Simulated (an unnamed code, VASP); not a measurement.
GaN in VASP and in the unnamed code

The input INCAR:

```
SYSTEM = GaN
  PREC = Accurate
  ENCUT = 600
  EDIFF = 1E-6
  ISMEAR = 0
  SIGMA = 0.05
  LREAL = .False.
  LASPH = .True.
  NELM = 80
  ALGO = Normal
  ISIF = 3
  LWAVE = .False.
  LCHARG = .False.
  GGA = PS
  IBRION = 2
  NSW = 80
  EDIFFG = -0.01
```

KPOINTS

```
regular mesh
0
Gamma
  12 12 8
  0 0 0
```

POSCAR

```
GaN
1.0
    3.1905645210      0.0000000000      0.0000000000
   -1.5952822606      2.7631099276      0.0000000000
    0.0000000000      0.0000000000      5.1831629168
Ga N
2 2
Direct
    0.3333333333      0.6666666667      0.0000000000
    0.6666666667      0.3333333333      0.5000000000
    0.3333333333      0.6666666667      0.3750000000
    0.6666666667      0.3333333333      0.8750000000
```

Input for the unnamed code:

```yaml
crystal:
  lattice:
    - [3.190564521, 0.0, 0.0]
    - [-1.5952822606, 2.7631099276, 0.0]
    - [0.0, 0.0, 5.1831629168]
  atoms:
    - { symbol: Ga, position: [0.3333333333, 0.6666666667, 0.0] }
    - { symbol: Ga, position: [0.6666666667, 0.3333333333, 0.5] }
    - { symbol: "N", position: [0.3333333333, 0.6666666667, 0.375] }
    - { symbol: "N", position: [0.6666666667, 0.3333333333, 0.875] }
basis:
  ecutwfc: 420
  ecutrho_ratio: 4
kpoints:
  mp_grid: { grid: [12, 12, 8] }
hamiltonian:
  xc: pbesol
scf:
  occupations: { method: gaussian, width: 0.05 }
output:
  forces: true
  stress: true
  eigenvalues: true
relax:
  f_tol: 0.01
  max_steps: 60
  cell: { stress_tol: 0.04 }
```

Alike in both runs: task relaxation of cell and atoms; functional PBEsol; k mesh 12 × 12 × 8; occupations gaussian, width 0.05 eV; no spin polarisation.

|  | VASP | unnamed code |
| --- | --- | --- |
| version | VASP 6.6.1 | unnamed code |
| potentials or method | VASP PAW PBE potentials, release 64 (Ga_d, N) | scalar-relativistic, plane waves, PAW |
| plane-wave cutoff (eV) | 600 | 420 |
| valence electrons in the cell | 36 | 36 |

|  | VASP | unnamed code | unnamed code less VASP |
| --- | --- | --- | --- |
| gap on the k mesh at the Fermi level, each at its own relaxed structure (eV) | 1.90 | 1.87 | -0.029 |
| relaxed volume (Å³/atom) | 11.35 | 11.37 | +0.021 |
| relaxed length of the cell vector where the two differ most in proportion (Å) | 3.180 | 3.183 | +0.0025 |

VASP's potentials were made for PBE, not for PBEsol.

Time and hardware:

|  | VASP | unnamed code |
| --- | --- | --- |
| wall time | not given | 5.9 s |
| run on | 1 core | 4 threads |
| processor | Intel Xeon Platinum 8559C (Emerald Rapids) | Intel Xeon 6975P-C (Granite Rapids) |
| launch command | `mpirun -np 1 vasp_std > vasp.out` | `dft run input.yaml --threads 4 --pin off --max-ram 9216MiB --backend cpu --events-out ev --progress --plain --runs-dir out` |

Each time is that of a single run on a host shared with other jobs, which can slow it. The unnamed code's time covers its whole relaxation, of 5 steps. The unnamed code was a development build.
